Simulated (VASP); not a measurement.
# CsBr (Pm-3m) in VASP: further runs

Runs on CsBr. Level: PBEsol. Tasks: single point.

All numbers are computed with VASP 6.6.1; they aren't measurements. Logs are shortened: lines on timing, memory, paths and dates and some standing lists are left out, and cuts for length are marked.

**1. The cell of the first run**

Symmetry: Pm-3m, No. 221, cubic system. Conventional cell: a = 4.311 Å, b = 4.311 Å, c = 4.311 Å, α = 90.00°, β = 90.00°, γ = 90.00°. Cs (site symmetry m-3m) has 8 Br at 3.73 Å and 6 Cs at 4.31 Å within 4.9 Å. Within 4.9 Å of Br (site symmetry m-3m) lie 8 Cs at 3.73 Å and 6 Br at 4.31 Å.

**2. Single point, PBEsol**

Input file INCAR:

```
PREC     = Accurate       # precision mode
ENCUT    = 500            # plane-wave cutoff, eV
EDIFF    = 1E-6           # SCF threshold, eV
ISMEAR   = 0              # smearing method
SIGMA    = 0.05           # smearing width, eV
LREAL    = False          # projectors in reciprocal space
LASPH    = True           # aspherical terms in the spheres
NELM     = 120            # most SCF steps
ALGO     = Normal         # electronic algorithm
ISIF     = 2              # what is computed and relaxed
LWAVE    = False          # write WAVECAR
LCHARG   = True           # write CHGCAR
GGA      = PS             # functional
LELF     = True           # ELF
LVHAR    = True         
NBANDS   = 15             # bands
GGA_COMPAT= False
```

Input file KPOINTS:

```
regular mesh
0
Gamma
  6 6 6
```

Input file POSCAR:

```
CsBr
1.0
    4.3110204625      0.0000000000      0.0000000000
    0.0000000000      4.3110204625      0.0000000000
    0.0000000000      0.0000000000      4.3110204625
Cs Br
1 1
Direct
    0.0000000000      0.0000000000      0.0000000000
    0.5000000000      0.5000000000      0.5000000000
```

Potentials or basis: VASP PAW PBE potentials, release 64 (Cs_sv, Br).

The run is started by

```bash
$ cat potpaw_PBE.64/Cs_sv/POTCAR potpaw_PBE.64/Br/POTCAR > POTCAR
$ mpirun -np 1 vasp_std > vasp.out
```

OUTCAR:

```text
PREC = Accurate
   ENCUT = 500
   EDIFF = 1E-6
   ISMEAR = 0
   LREAL = False
   LASPH = True
   NELM = 120
   ISIF = 2
   GGA = PS

 ion  position               nearest neighbor table
   1  0.000  0.000  0.000-
   2  0.500  0.500  0.500-

  LATTYP: Found a simple cubic cell.
 ALAT       =     4.3110204625

  Lattice vectors:

 A1 = (   4.3110204625,   0.0000000000,   0.0000000000)
 A2 = (   0.0000000000,   4.3110204625,   0.0000000000)
 A3 = (   0.0000000000,   0.0000000000,   4.3110204625)

Analysis of symmetry for initial positions (statically):
=====================================================================
 Subroutine PRICEL returns:
 Original cell was already a primitive cell.

 Routine SETGRP: Setting up the symmetry group for a
 simple cubic supercell.

 Subroutine GETGRP returns: Found 48 space group operations
 (whereof 48 operations were pure point group operations)
 out of a pool of 48 trial point group operations.

The static configuration has the point symmetry O_h .

Analysis of symmetry for dynamics (positions and initial velocities):
=====================================================================
 Subroutine PRICEL returns:
 Original cell was already a primitive cell.

 Routine SETGRP: Setting up the symmetry group for a
 simple cubic supercell.

 Subroutine GETGRP returns: Found 48 space group operations
 (whereof 48 operations were pure point group operations)
 out of a pool of 48 trial point group operations.

The dynamic configuration has the point symmetry O_h .

 Subroutine INISYM returns: Found 48 space group operations
 (whereof 48 operations are pure point group operations),
 and found     1 'primitive' translations

----------------------------------------------------------------------------------------

                                     Primitive cell

  volume of cell :      80.1199

  direct lattice vectors                    reciprocal lattice vectors
     4.311020463  0.000000000  0.000000000     0.231963640  0.000000000  0.000000000
     0.000000000  4.311020463  0.000000000     0.000000000  0.231963640  0.000000000
     0.000000000  0.000000000  4.311020463     0.000000000  0.000000000  0.231963640

  length of vectors
     4.311020463  4.311020463  4.311020463     0.231963640  0.231963640  0.231963640

  position of ions in fractional coordinates (direct lattice)
     0.000000000  0.000000000  0.000000000
     0.500000000  0.500000000  0.500000000

  ion indices of the primitive-cell ions
   primitive index   ion index
                 1           1
                 2           2

----------------------------------------------------------------------------------------

 KPOINTS: regular mesh

Automatic generation of k-mesh.
 Grid dimensions read from file:
 generate k-points for:    6    6    6

 Generating k-lattice:

  Cartesian coordinates                     Fractional coordinates (reciprocal lattice)
     0.038660607  0.000000000  0.000000000     0.166666667  0.000000000  0.000000000
     0.000000000  0.038660607  0.000000000     0.000000000  0.166666667  0.000000000
     0.000000000  0.000000000  0.038660607     0.000000000  0.000000000  0.166666667

  Length of vectors
     0.038660607  0.038660607  0.038660607

  Shift w.r.t. Gamma in fractional coordinates (k-lattice)
     0.000000000  0.000000000  0.000000000

 Subroutine IBZKPT returns following result:
 ===========================================

 Found     20 irreducible k-points:

 Following reciprocal coordinates:
            Coordinates               Weight
  0.000000  0.000000  0.000000      1.000000
  0.166667  0.000000  0.000000      6.000000
  0.333333  0.000000  0.000000      6.000000
  0.500000  0.000000  0.000000      3.000000
  0.166667  0.166667  0.000000     12.000000
  0.333333  0.166667  0.000000     24.000000
[... 12 lines left out ...]
  0.500000  0.500000  0.333333      6.000000
  0.500000  0.500000  0.500000      1.000000
   k-points           NKPTS =     20   k-points in BZ     NKDIM =     20   number of bands    NBANDS=     15
   number of dos      NEDOS =    301   number of ions     NIONS =      2
   total plane-waves  NPLWV =  32768
   dimension x,y,z NGX =    32 NGY =   32 NGZ =   32
   dimension x,y,z NGXF=    64 NGYF=   64 NGZF=   64
   ions per type =               1   1
   NGX,Y,Z   is equivalent  to a cutoff of  12.34, 12.34, 12.34 a.u.
   NGXF,Y,Z  is equivalent  to a cutoff of  24.68, 24.68, 24.68 a.u.
 SYSTEM =  unknown system
   PREC   = accura    normal or accurate (medium, high low for compatibility)
   ISTART =      0    job   : 0-new  1-cont  2-samecut
   ICHARG =      2    charge: 1-file 2-atom 10-const
   ISPIN  =      1    spin polarized calculation?
   LNONCOLLINEAR =      F non collinear calculations
   LSORBIT =      F    spin-orbit coupling
   LASPH  =      T    aspherical Exc in radial PAW
   ENCUT  =  500.0 eV  36.75 Ry    6.06 a.u.   7.86  7.86  7.86*2*pi/ulx,y,z
   NELM   =    120;   NELMIN=  2; NELMDL= -5     # of ELM steps
   EDIFF  = 0.1E-05   stopping-criterion for ELM
   LREAL  =      F    real-space projection
   EDIFFG = 0.1E-04   stopping-criterion for IOM
   NSW    =      0    number of steps for IOM
   IBRION =     -1    ionic relax: 0-MD 1-quasi-New 2-CG
   NFREE  =      0    steps in history (QN), initial steepest desc. (CG)
   ISIF   =      2    stress and relaxation
   ISYM   =      2    0-nonsym 1-usesym 2-fastsym
   POTIM  = 0.5000    time-step for ionic-motion
   TEBEG  =    0.0;   TEEND  =   0.0 temperature during run
   PSTRESS=    0.0 pullay stress
   NELECT =      16.0000    total number of electrons
   NUPDOWN=      -1.0000    fix difference up-down
   EMIN   =  10.00;   EMAX   =-10.00  energy-range for DOS
   EFERMI =   0.00;   METHOD = LEGACY
   ISMEAR =     0;   SIGMA  =   0.05  broadening in eV -4-tet -1-fermi 0-gaus
   EFERMI_NEDOS =   21; number of points for ismear=-14 and -15
   IALGO  =     38    algorithm
   IMIX   =      4    mixing-type and parameters
     AMIX     =   0.40;   BMIX     =  1.00
     AMIX_MAG =   1.60;   BMIX_MAG =  1.00
  volume/ion in A,a.u.               =      40.06       270.34
  Fermi-wavevector in a.u.,A,eV,Ry     =   0.956903  1.808285 12.458365  0.915664
  Thomas-Fermi vector in A             =   2.085873
   LORBIT       =      0    0 simple, 1 ext, 2 COOP (PROOUT), +10 PAW based schemes
   GGA     = PS    functional components
   LHFCALC =     F    Hartree Fock is set to
   AEXX    =    0.0000 exact exchange contribution
   IVDW    =     0    specifies the selected vdW correction
   LEPSILON=     F    determine dielectric tensor
   LRPA    =     F    only Hartree local field effects (RPA)
 non-spin polarized calculation
 Gauss-broadening in eV      SIGMA  =   0.05
  energy-cutoff  :      500.00
  volume of cell :       80.12
 maximum number of plane-waves:      2054
 NGX is ok and might be reduce to    32
   NGX = 15   NGY = 15   NGZ = 15

 number of electron      16.0000000 magnetization

 Free energy of the ion-electron system (eV)
  ---------------------------------------------------
  ext. energy  EPLUGINS =         0.00000000
  ---------------------------------------------------
  free energy    TOTEN  =        -6.34044754 eV

  energy without entropy =       -6.34044754  energy(sigma->0) =       -6.34044754

 E-fermi :  -0.1889     XC(G=0):  -8.1982

 val. band max:       -0.4948071258   @ k =   0.5000   0.5000   0.0000
 cond. band min:       3.7652967509   @ k =   0.0000   0.0000   0.0000
 fundamental gap:      4.2601038767
 Fermi energy:        -0.1888784497

 k-point     1 :       0.0000    0.0000    0.0000
  band No.  band energies     occupation
      1     -20.2730      2.00000
      2     -12.8588      2.00000
      3      -6.8553      2.00000
      4      -6.8553      2.00000
      5      -6.8553      2.00000
      6      -0.5008      2.00000
      7      -0.5008      2.00000
      8      -0.5008      2.00000
      9       3.7653      0.00000
     10       4.3242      0.00000
     11       4.3242      0.00000
     12       8.5533      0.00000
     13       8.5533      0.00000
     14       8.5533      0.00000
     15      11.4740      0.00000

 k-point     2 :       0.1667    0.0000    0.0000
  band No.  band energies     occupation
      1     -20.2605      2.00000
      2     -12.8615      2.00000
      3      -6.9602      2.00000
      4      -6.8301      2.00000
      5      -6.8301      2.00000
      6      -0.9160      2.00000
      7      -0.5500      2.00000
      8      -0.5500      2.00000
      9       4.4202      0.00000
     10       4.5017      0.00000
     11       4.9246      0.00000
     12       8.3953      0.00000
     13       8.3953      0.00000
     14       8.6942      0.00000
     15      10.0781      0.00000

 k-point     3 :       0.3333    0.0000    0.0000
  band No.  band energies     occupation
      1     -20.2351      2.00000
      2     -12.8684      2.00000
      3      -7.1504      2.00000
      4      -6.7785      2.00000
      5      -6.7785      2.00000
      6      -1.5598      2.00000
      7      -0.6519      2.00000
      8      -0.6519      2.00000
      9       4.9731      0.00000
     10       5.7657      0.00000
     11       6.2640      0.00000
     12       8.2591      0.00000
     13       8.2591      0.00000
     14       8.4512      0.00000
     15       9.0414      0.00000

 k-point     4 :       0.5000    0.0000    0.0000
  band No.  band energies     occupation
      1     -20.2223      2.00000
      2     -12.8726      2.00000
      3      -7.2368      2.00000
      4      -6.7520      2.00000
      5      -6.7520      2.00000
      6      -1.8285      2.00000
      7      -0.7046      2.00000
      8      -0.7046      2.00000
      9       5.3389      0.00000
     10       6.6258      0.00000
     11       7.0060      0.00000
     12       7.6844      0.00000
     13       8.2821      0.00000
     14       8.2821      0.00000
     15       9.2706      0.00000
[... 235 lines left out ...]
 k-point    18 :       0.5000    0.3333    0.3333
  band No.  band energies     occupation
      1     -20.1584      2.00000
      2     -12.7244      2.00000
      3      -7.3189      2.00000
      4      -7.1873      2.00000
      5      -7.1346      2.00000
      6      -1.4572      2.00000
      7      -1.4457      2.00000
      8      -1.1761      2.00000
      9       6.3663      0.00000
     10       6.5520      0.00000
     11       7.2713      0.00000
     12       7.5310      0.00000
     13       8.1774      0.00000
     14       8.9109      0.00000
     15      10.9263      0.00000

 k-point    19 :       0.5000    0.5000    0.3333
  band No.  band energies     occupation
      1     -20.1479      2.00000
      2     -12.7027      2.00000
      3      -7.2990      2.00000
      4      -7.2990      2.00000
      5      -7.1201      2.00000
      6      -1.5230      2.00000
      7      -1.5230      2.00000
      8      -1.4252      2.00000
      9       6.9302      0.00000
     10       7.0008      0.00000
     11       7.2159      0.00000
     12       7.2159      0.00000
     13       9.1204      0.00000
     14       9.1204      0.00000
     15      10.7429      0.00000

 k-point    20 :       0.5000    0.5000    0.5000
  band No.  band energies     occupation
      1     -20.1375      2.00000
      2     -12.6836      2.00000
      3      -7.2518      2.00000
      4      -7.2518      2.00000
      5      -7.2518      2.00000
      6      -1.6677      2.00000
      7      -1.6677      2.00000
      8      -1.6677      2.00000
      9       7.6864      0.00000
     10       7.6864      0.00000
     11       7.6864      0.00000
     12       8.4548      0.00000
     13       8.4548      0.00000
     14       8.4548      0.00000
     15      10.7966      0.00000

------------------------ aborting loop because EDIFF is reached ----------------------------------------

  FORCE on cell =-STRESS in cart. coord.  units (eV):
  Direction    XX          YY          ZZ          XY          YZ          ZX
  --------------------------------------------------------------------------------------
  -------------------------------------------------------------------------------------
  Total       -0.3104125     -0.3104125     -0.3104125     -0.0000000     -0.0000000     -0.0000000
  in kB       -6.2073973     -6.2073973     -6.2073973     -0.0000000     -0.0000000     -0.0000000
  external PRESSURE =      -6.2073973 kB  Pullay stress =       0.0000000 kB

 VOLUME and BASIS-vectors are now :
 -----------------------------------------------------------------------------
  energy-cutoff  :      500.00
  volume of cell :       80.12
      direct lattice vectors                 reciprocal lattice vectors
     4.311020463  0.000000000  0.000000000     0.231963640  0.000000000  0.000000000
     0.000000000  4.311020463  0.000000000     0.000000000  0.231963640  0.000000000
     0.000000000  0.000000000  4.311020463     0.000000000  0.000000000  0.231963640

 POSITION                                       TOTAL-FORCE (eV/Angst)
 -----------------------------------------------------------------------------------
      0.00000      0.00000      0.00000         0.000000      0.000000      0.000000
      2.15551      2.15551      2.15551         0.000000      0.000000      0.000000
 -----------------------------------------------------------------------------------
    total drift:                                0.000000      0.000000     -0.000000

  FREE ENERGIE OF THE ION-ELECTRON SYSTEM (eV)
  ---------------------------------------------------
  free  energy   TOTEN  =        -6.3404475367 eV

  energy  without entropy=       -6.3404475367  energy(sigma->0) =       -6.34044754
```

Wall time 24 s (1 thread of Intel Xeon 8259CL, shared host); peak memory 0.18 GiB.

Results:

```yaml
Free_energy: -6.3404 eV
Pressure: -0.6 GPa
Band_gap_on_the_k_mesh: 4.26 eV, indirect (least direct gap 4.27 eV)
```

Caveat: the PAW data sets were made with another functional, which shifts forces and pressure a little; spin-orbit coupling is left out, which moves the levels of the heavy elements.

**3. Single point, PBEsol**

This run uses another cell than the first one, of 41.05 Å³/atom, 1.025 times its volume.

Input file INCAR:

```
SYSTEM = CsBr
PREC = Accurate
ENCUT = 500
EDIFF = 1E-6
ISMEAR = 0
SIGMA = 0.05
LREAL = .False.
LASPH = .True.
NELM = 120
ALGO = Normal
ISIF = 2
LWAVE = .False.
LCHARG = .False.
GGA = PS
NBANDS = 15
GGA_COMPAT = .False.
```

Input file KPOINTS:

```
regular mesh
0
Gamma
  6 6 6
  0 0 0
```

Input file POSCAR:

```
CsBr
1.0
    4.3462141970      0.0000000000      0.0000000000
    0.0000000000      4.3462141970      0.0000000000
    0.0000000000      0.0000000000      4.3462141970
Cs Br
1 1
Direct
    0.0000000000      0.0000000000      0.0000000000
    0.5000000000      0.5000000000      0.5000000000
```

Potentials or basis: VASP PAW PBE potentials, release 64 (Cs_sv, Br).

The run is started by

```bash
$ cat potpaw_PBE.64/Cs_sv/POTCAR potpaw_PBE.64/Br/POTCAR > POTCAR
$ mpirun -np 1 vasp_std > vasp.out
```

Wall time 23 s (1 thread of Intel Xeon 8259CL, shared host); peak memory 0.18 GiB.

The run converged. Its results:

* Free energy: -6.3311 eV
* Pressure: -0.9 GPa
* Band gap on the k mesh: 4.17 eV, indirect (least direct gap 4.18 eV)

Levels at points of the mesh, in eV from the valence-band top:
| k point | band 5 | band 6 | band 7 | band 8 | band 9 | band 10 | band 11 | band 12 |
| --- | --- | --- | --- | --- | --- | --- | --- | --- |
| (0.00, 0.00, 0.00) | -6.41 | -0.01 | -0.01 | -0.01 | 4.17 | 4.84 | 4.84 | 8.97 |
| (0.50, 0.00, 0.00) | -6.32 | -1.29 | -0.20 | -0.20 | 5.83 | 7.00 | 7.36 | 8.18 |
| (0.50, 0.50, 0.00) | -6.26 | -0.58 | -0.58 | 0.00 | 5.11 | 5.34 | 7.11 | 7.11 |
| (0.50, 0.50, 0.50) | -6.78 | -1.12 | -1.12 | -1.12 | 8.06 | 8.06 | 8.06 | 8.83 |

Caveat: the PAW data sets were made with another functional, which shifts forces and pressure a little; spin-orbit coupling is left out, which moves the levels of the heavy elements. A k mesh can miss the band edges.
